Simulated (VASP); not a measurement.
# LiNbO3 (R-3) in VASP: notebook

The runs below take LiNbO3 through single point, with LDA.

Everything below comes from runs of VASP 6.6.1. Logs are shortened: lines on timing, memory, paths and dates and some standing lists are left out, and cuts for length are marked.

### Step 1. The cell of the first run

Symmetry: R-3, No. 148, trigonal system. Conventional cell: a = 4.940 Å, b = 4.940 Å, c = 13.305 Å, α = 90.00°, β = 90.00°, γ = 120.00°. Within 2.7 Å of Li (site symmetry 3) lie 6 O at 2.01 to 2.10 Å. Within 2.4 Å of Nb (site symmetry 3) lie 6 O at 1.80 to 2.01 Å. O (site symmetry 1) has 2 Nb at 1.80 to 2.01 Å and 2 Li at 2.01 to 2.10 Å and 3 O at 2.48 to 2.59 Å within 2.6 Å.

### Step 2. Single point, LDA (strain -0.040 along x and y, -0.040 along z)

File INCAR:

```
  PREC = Accurate
  ENCUT = 520
  EDIFF = 1E-6
  ISMEAR = 0
  SIGMA = 0.05
  LREAL = F
  LASPH = T
  NELM = 100
  ALGO = Normal
  ISIF = 2
  LWAVE = F
  LCHARG = F
  NBANDS = 45
```

File KPOINTS:

```
Automatic mesh
0
Gamma
  6 6 6
```

File POSCAR:

```
LiNbO3
1.0
    2.4699275221      1.4260133198      4.4350019762
   -2.4699275221      1.4260133198      4.4350019762
    0.0000000000     -2.8520266396      4.4350019762
Li Nb O
2 2 6
Direct
    0.3567148015      0.3567148015      0.3567148015
    0.6432851985      0.6432851985      0.6432851985
    0.1441166009      0.1441166009      0.1441166009
    0.8558833991      0.8558833991      0.8558833991
    0.5602157306      0.9564037440      0.2200140673
    0.2200140673      0.5602157306      0.9564037440
    0.9564037440      0.2200140673      0.5602157306
    0.4397842694      0.0435962560      0.7799859327
    0.7799859327      0.4397842694      0.0435962560
    0.0435962560      0.7799859327      0.4397842694
```

Potentials or basis: VASP PAW LDA potentials, release 64 (Li_sv, Nb_sv, O).

Started as:

```sh
$ cat potpaw_LDA.64/Li_sv/POTCAR potpaw_LDA.64/Nb_sv/POTCAR potpaw_LDA.64/O/POTCAR > POTCAR
$ mpirun -np 1 vasp_std > vasp.out
```

OUTCAR:

```text
PREC = Accurate
   ENCUT = 520
   EDIFF = 1E-6
   ISMEAR = 0
   LREAL = F
   LASPH = T
   NELM = 100
   ISIF = 2

 ion  position               nearest neighbor table
   1  0.357  0.357  0.357-  10 2.01   8 2.01   9 2.01   5 2.10   6 2.10   7 2.10
   2  0.643  0.643  0.643-   7 2.01   5 2.01   6 2.01   8 2.10   9 2.10  10 2.10
   3  0.144  0.144  0.144-   9 1.80   8 1.80  10 1.80   5 2.01   6 2.01   7 2.01   4 2.91   4 2.91
                             4 2.91
   4  0.856  0.856  0.856-   6 1.80   5 1.80   7 1.80   8 2.01   9 2.01  10 2.01   3 2.91   3 2.91
                             3 2.91
   5  0.560  0.956  0.220-   4 1.80   2 2.01   3 2.01   1 2.10
   6  0.220  0.560  0.956-   4 1.80   2 2.01   3 2.01   1 2.10
   7  0.956  0.220  0.560-   4 1.80   2 2.01   3 2.01   1 2.10
   8  0.440  0.044  0.780-   3 1.80   1 2.01   4 2.01   2 2.10
   9  0.780  0.440  0.044-   3 1.80   1 2.01   4 2.01   2 2.10
  10  0.044  0.780  0.440-   3 1.80   1 2.01   4 2.01   2 2.10

  LATTYP: Found a trigonal (rhomboedric) cell.
 ALAT       =     5.2728833177
 COS(alpha) =     0.5611641569

  Lattice vectors:

 A1 = (   2.4699275221,   1.4260133198,   4.4350019762)
 A2 = (  -2.4699275221,   1.4260133198,   4.4350019762)
 A3 = (   0.0000000000,  -2.8520266396,   4.4350019762)

Analysis of symmetry for initial positions (statically):
=====================================================================
 Subroutine PRICEL returns:
 Original cell was already a primitive cell.

 Routine SETGRP: Setting up the symmetry group for a
 trigonal (rhombohedral) supercell.

 Subroutine GETGRP returns: Found  6 space group operations
 (whereof  6 operations were pure point group operations)
 out of a pool of 12 trial point group operations.

The static configuration has the point symmetry S_6 .

Analysis of symmetry for dynamics (positions and initial velocities):
=====================================================================
 Subroutine PRICEL returns:
 Original cell was already a primitive cell.

 Routine SETGRP: Setting up the symmetry group for a
 trigonal (rhombohedral) supercell.

 Subroutine GETGRP returns: Found  6 space group operations
 (whereof  6 operations were pure point group operations)
 out of a pool of 12 trial point group operations.

The dynamic configuration has the point symmetry S_6 .

 Subroutine INISYM returns: Found  6 space group operations
 (whereof  6 operations are pure point group operations),
 and found     1 'primitive' translations
[... 111 lines left out ...]
   EDIFF  = 0.1E-05   stopping-criterion for ELM
   LREAL  =      F    real-space projection
[... 7 lines left out ...]
   TEBEG  =    0.0;   TEEND  =   0.0 temperature during run
   PSTRESS=    0.0 pullay stress
   NELECT =      68.0000    total number of electrons
   NUPDOWN=      -1.0000    fix difference up-down
   EMIN   =  10.00;   EMAX   =-10.00  energy-range for DOS
   EFERMI =   0.00;   METHOD = LEGACY
   ISMEAR =     0;   SIGMA  =   0.05  broadening in eV -4-tet -1-fermi 0-gaus
   EFERMI_NEDOS =   21; number of points for ismear=-14 and -15
   IALGO  =     38    algorithm
   IMIX   =      4    mixing-type and parameters
     AMIX     =   0.40;   BMIX     =  1.00
     AMIX_MAG =   1.60;   BMIX_MAG =  1.00
  volume/ion in A,a.u.               =       9.37        63.25
  Fermi-wavevector in a.u.,A,eV,Ry     =   1.471048  2.779878 29.442766  2.163982
  Thomas-Fermi vector in A             =   2.586231
   LORBIT       =      0    0 simple, 1 ext, 2 COOP (PROOUT), +10 PAW based schemes
   GGA     = CA    functional components
   LHFCALC =     F    Hartree Fock is set to
   AEXX    =    0.0000 exact exchange contribution
   IVDW    =     0    specifies the selected vdW correction
   LEPSILON=     F    determine dielectric tensor
   LRPA    =     F    only Hartree local field effects (RPA)
 non-spin polarized calculation
 Gauss-broadening in eV      SIGMA  =   0.05
  energy-cutoff  :      520.00
  volume of cell :       93.72
 maximum number of plane-waves:      2546
   NGX = 19   NGY = 19   NGZ = 19

 number of electron      67.9999995 magnetization

 Free energy of the ion-electron system (eV)
  ---------------------------------------------------
  ext. energy  EPLUGINS =         0.00000000
  ---------------------------------------------------
  free energy    TOTEN  =       -85.96087432 eV

  energy without entropy =      -85.96087432  energy(sigma->0) =      -85.96087432

 E-fermi :   4.7136     XC(G=0): -11.9253

 val. band max:        4.3777022584   @ k =  -0.3333  -0.3333   0.1667
 cond. band min:       8.8079963568   @ k =  -0.3333   0.1667   0.1667
 fundamental gap:      4.4302940984
 Fermi energy:         4.7136180577

 k-point     1 :       0.0000    0.0000    0.0000
  band No.  band energies     occupation
      1     -48.7921      2.00000
      2     -48.6131      2.00000
      3     -36.5943      2.00000
      4     -36.5698      2.00000
      5     -25.9569      2.00000
      6     -25.9569      2.00000
[... 1141 lines left out ...]
     44      14.5331      0.00000
     45      14.5622      0.00000

 [... further k-points ...]

------------------------ aborting loop because EDIFF is reached ----------------------------------------

  FORCE on cell =-STRESS in cart. coord.  units (eV):
  Direction    XX          YY          ZZ          XY          YZ          ZX
  --------------------------------------------------------------------------------------
  -------------------------------------------------------------------------------------
  Total       22.3962465     22.3962465     15.9666464     -0.0000000      0.0000000      0.0000000
  in kB      382.8537991    382.8537991    272.9426659     -0.0000001      0.0000000      0.0000000
  external PRESSURE =     346.2167547 kB  Pullay stress =       0.0000000 kB

 VOLUME and BASIS-vectors are now :
 -----------------------------------------------------------------------------
  energy-cutoff  :      520.00
  volume of cell :       93.72
      direct lattice vectors                 reciprocal lattice vectors
     2.469927522  1.426013320  4.435001976     0.202435090  0.116875954  0.075159681
    -2.469927522  1.426013320  4.435001976    -0.202435090  0.116875954  0.075159681
     0.000000000 -2.852026640  4.435001976     0.000000000 -0.233751907  0.075159681

 POSITION                                       TOTAL-FORCE (eV/Angst)
 -----------------------------------------------------------------------------------
      0.00000      0.00000      4.74609         0.000000     -0.000000      0.002960
      0.00000      0.00000      8.55891         0.000000     -0.000000     -0.002960
      0.00000      0.00000      1.91747         0.000000     -0.000000      0.431853
      0.00000      0.00000     11.38753         0.000000     -0.000000     -0.431853
     -0.97856      1.53523      7.70197        -0.400674     -1.894073      1.933369
     -0.84027     -1.61507      7.70197         1.840652      0.600042      1.933369
      1.81883      0.07984      7.70197        -1.439978      1.294031      1.933369
      0.97856     -1.53523      5.60303         0.400674      1.894073     -1.933369
      0.84027      1.61507      5.60303        -1.840652     -0.600042     -1.933369
     -1.81883     -0.07984      5.60303         1.439978     -1.294031     -1.933369
 -----------------------------------------------------------------------------------
    total drift:                                0.000000     -0.000000      0.000000

  FREE ENERGIE OF THE ION-ELECTRON SYSTEM (eV)
  ---------------------------------------------------
  free  energy   TOTEN  =       -85.9608743183 eV

  energy  without entropy=      -85.9608743183  energy(sigma->0) =      -85.96087432
```

stdout:

```text
POSCAR found type information on POSCAR LiNbO
 POSCAR found :  3 types and      10 ions
 scaLAPACK will be used
 LDA part: xc-table for (Slater(with rela. corr.)+CA(PZ))
 , standard interpolation
 POSCAR, INCAR and KPOINTS ok, starting setup
 FFT: planning ... GRIDC
 FFT: planning ... GRID_SOFT
 FFT: planning ... GRID
 WAVECAR not read
 entering main loop
```

Wall time 6.8 min (1 thread of Intel Xeon 8259CL, shared host); peak memory 0.28 GiB.

What came out:

- Free energy: -85.9609 eV
- Largest force: 2.736 eV/Å
- Band gap on the k mesh: 4.43 eV (least direct gap 4.45 eV)

Forces in eV/Å, atoms in the order of the input:
```
Li   0.000  0.000  0.003
Li   0.000  0.000 -0.003
Nb   0.000  0.000  0.432
Nb   0.000  0.000 -0.432
O   -0.401 -1.894  1.933
O    1.841  0.600  1.933
O   -1.440  1.294  1.933
O    0.401  1.894 -1.933
O   -1.841 -0.600 -1.933
O    1.440 -1.294 -1.933
```

Levels at points of the mesh, in eV from the valence-band top:
```csv
k point,band 32,band 33,band 34,band 35,band 36,band 37
"(0.00, 0.00, 0.00)",-0.43,-0.28,-0.28,4.95,5.46,5.53
"(0.50, 0.00, 0.00)",-0.34,-0.15,-0.09,4.44,4.56,5.41
"(0.50, 0.50, 0.00)",-0.32,-0.24,-0.12,4.48,5.12,5.36
"(0.50, 0.50, 0.50)",-0.41,-0.39,-0.39,4.95,5.61,5.61
```

Caveat: the cell differs from its parent crystal (strain -0.040 along x and y, -0.040 along z); the cutoff is under 1.25 times the usual one of these potentials, so pressure, stress and relaxed cells hold a basis-set (Pulay) error; forces of over 1 eV/Å act on the atoms, so gaps and moduli don't describe the material at rest.

### Step 3. Single point, LDA (strain -0.080 along x and y, +0.080 along z)

File INCAR:

```
PREC     = Accurate       # precision mode
ENCUT    = 520            # plane-wave cutoff, eV
EDIFF    = 1E-7           # SCF threshold, eV
ISMEAR   = 0              # smearing method
SIGMA    = 0.05           # smearing width, eV
LREAL    = False          # projectors in reciprocal space
LASPH    = True           # aspherical terms in the spheres
NELM     = 100            # most SCF steps
ALGO     = Normal         # electronic algorithm
ISIF     = 2              # what is computed and relaxed
LWAVE    = False          # write WAVECAR
LCHARG   = True           # write CHGCAR
GGA      = CA             # functional
LELF     = True           # ELF
LVHAR    = True         
NBANDS   = 45             # bands
```

KPOINTS is that of step 2.

Changes to POSCAR since step 2:

```diff
@@ -2,5 +2,5 @@
 1.0
-    2.4699275221      1.4260133198      4.4350019762
-   -2.4699275221      1.4260133198      4.4350019762
-    0.0000000000     -2.8520266396      4.4350019762
+    2.3670138754      1.3665960981      4.9893772232
+   -2.3670138754      1.3665960981      4.9893772232
+    0.0000000000     -2.7331921963      4.9893772232
 Li Nb O
```

Potentials or basis: VASP PAW LDA potentials, release 64 (Li_sv, Nb_sv, O).

Started as:

```sh
$ cat potpaw_LDA.64/Li_sv/POTCAR potpaw_LDA.64/Nb_sv/POTCAR potpaw_LDA.64/O/POTCAR > POTCAR
$ mpirun -np 1 vasp_std > vasp.out
```

It took 9.5 min on 1 thread of Intel Xeon 8259CL, shared host; peak memory 0.3 GiB.

Results (log left out):

| Item | Value |
| --- | --- |
| Free energy | -84.8598 eV |
| Largest force | 2.295 eV/Å |
| Band gap on the k mesh | 3.98 eV (least direct gap 4.05 eV) |

Forces in eV/Å, atoms in the order of the input:
```
Li   0.000  0.000 -0.298
Li   0.000  0.000  0.298
Nb   0.000  0.000  1.290
Nb   0.000  0.000 -1.290
O   -0.575 -1.970  1.029
O    1.994  0.487  1.029
O   -1.418  1.483  1.029
O    0.575  1.970 -1.029
O   -1.994 -0.487 -1.029
O    1.418 -1.483 -1.029
```

Levels at points of the mesh, in eV from the valence-band top:
```
           k point  band 30  band 31  band 32  band 33  band 34  band 35  band 36  band 37  band 38  band 39
(0.00, 0.00, 0.00)    -0.61    -0.61    -0.57    -0.28    -0.28     4.59     5.31     5.31     5.58     5.58
(0.50, 0.00, 0.00)    -0.96    -0.55    -0.36    -0.12    -0.08     3.98     4.29     5.22     5.40     6.59
(0.50, 0.50, 0.00)    -0.86    -0.80    -0.36    -0.23    -0.04     4.24     4.61     4.97     5.51     6.52
(0.50, 0.50, 0.50)    -0.66    -0.32    -0.32    -0.31    -0.31     5.13     5.22     5.22     5.79     5.79
```

Caveat: the cell differs from its parent crystal (strain -0.080 along x and y, +0.080 along z); the cutoff is under 1.25 times the usual one of these potentials, so pressure, stress and relaxed cells hold a basis-set (Pulay) error; forces of over 1 eV/Å act on the atoms, so gaps and moduli don't describe the material at rest.
